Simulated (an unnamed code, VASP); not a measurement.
**Sc3BN2: VASP beside the unnamed code**

```
Sc B N
1.0
     4.47245    0.00000    0.00000
     0.00000    4.47245    0.00000
     0.00000    0.00000    4.98274
Sc B N
3 1 2
Direct
  0.50000 0.00000 0.54982
  0.00000 0.50000 0.54982
  0.00000 0.00000 0.96015
  0.00000 0.00000 0.61488
  0.50000 0.00000 0.14551
  0.00000 0.50000 0.14551
```

Alike in both runs: task single point; functional PBE; k mesh 4 × 4 × 4; occupations gaussian, width 0.1 eV; no spin polarisation.

|  | VASP | unnamed code |
| --- | --- | --- |
| version | VASP 6.6.1 | unnamed code |
| potentials or method | VASP PAW PBE potentials, release 64 (Sc_sv, B, N) | scalar-relativistic, plane waves, PAW |
| plane-wave cutoff (eV) | 520 | 420 |
| valence electrons in the cell | 46 | 46 |

The unnamed code gave:

| Property | Result |
| --- | --- |
| gap on the k mesh at the Fermi level (eV) | none |
| pressure (GPa) | 8.6 |
| traceless stress, the component that is largest in VASP (GPa) | -0.22 |
| rms of the force components (eV/Å) | 3.600 |

What did VASP give for the same quantities?

gap on the k mesh at the Fermi level (eV): none; pressure (GPa): 9.1; traceless stress, the component that is largest in VASP (GPa): 0.44; rms of the force components (eV/Å): 3.667.

Atom by atom the forces differ by 0.076 eV/Å (rms over components). A gap of «none» marks a metal or a gap that the smearing closes.

How long it took:

|  | VASP | unnamed code |
| --- | --- | --- |
| wall time | not given | 14 s |
| run on | 1 core | 1 thread |
| processor | Intel Xeon Platinum 8375C (Ice Lake) | AMD EPYC (Zen 3) |
| launch command | `mpirun -np 1 vasp_std > vasp.out` | `dft run input.yaml --threads 1 --pin off --max-ram 2560MiB --backend cpu --events-out ev --progress --plain --runs-dir out` |

Each time is that of a single run on a host shared with other jobs, which can slow it. A time includes anything else that the run computed. The unnamed code was a development build. These times show the scale of the cost.
